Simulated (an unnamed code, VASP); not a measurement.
## TaC: VASP beside the unnamed code

File INCAR:

```
PREC = Accurate
ENCUT = 600
EDIFF = 1E-6
ISMEAR = -1
SIGMA = 0.05
LREAL = F
LASPH = T
NELM = 120
ALGO = Normal
ISIF = 2
LWAVE = F
LCHARG = F
GGA = PS
NBANDS = 14
GGA_COMPAT = F
```

Contents of KPOINTS:

```
Automatic mesh
0
Gamma
  10 10 10
```

File POSCAR:

```
TaC
1.0
    0.0000000000      2.2080800874      2.2080800874
    2.2080800874      0.0000000000      2.2080800874
    2.2080800874      2.2080800874      0.0000000000
Ta C
1 1
Direct
    0.0000000000      0.0000000000      0.0000000000
    0.5000000000      0.5000000000      0.5000000000
```

input.yaml

```yaml
crystal:
  lattice:
    - [0.0, 2.2080800874, 2.2080800874]
    - [2.2080800874, 0.0, 2.2080800874]
    - [2.2080800874, 2.2080800874, 0.0]
  atoms:
    - { symbol: Ta, position: [0.0, 0.0, 0.0] }
    - { symbol: C, position: [0.5, 0.5, 0.5] }
kpoints:
  mp_grid: { grid: [10, 10, 10] }
scf:
  occupations: { method: fermi_dirac, width: 0.05 }
hamiltonian:
  xc: pbesol
  pseudopotentials: { kind: all_electron, lapw: { basis_error: 0.0005 } }
output:
  forces: true
  stress: true
  eigenvalues: true
```

Change from the starting cell: volume scaled by 0.98.

Alike in both runs: task single point; functional PBEsol; k mesh 10 × 10 × 10; occupations fermi-dirac, width 0.05 eV; no spin polarisation.

|  | VASP | unnamed code |
| --- | --- | --- |
| version | VASP 6.6.1 | unnamed code |
| potentials or method | VASP PAW PBE potentials, release 64 (Ta_pv, C), cutoff 600 eV | all-electron LAPW, scalar-relativistic |

The unnamed code gave:

* gap on the k mesh at the Fermi level (eV): none
* pressure (GPa): 5.3

Question: What did VASP give for the same quantities?

Answer: gap on the k mesh at the Fermi level (eV): none; pressure (GPa): 6.4.

VASP's potentials were made for PBE, not for PBEsol. A gap of «none» marks a metal or a gap that the smearing closes. The unnamed code ran all-electron here, and VASP with PAW potentials.

Neither program's run includes spin-orbit coupling.

How long it took:

- unnamed code: 13 s of wall time on 1 thread of an Arm Neoverse V2, started by `dft run input.yaml --threads 1 --pin off --max-ram 3072MiB --backend cpu --events-out ev --progress --plain --runs-dir out`.

Each run was timed once on a host shared with other jobs, which can slow it. A run may also have computed things that aren't shown. The unnamed code was a development build. These times show the scale of the cost.
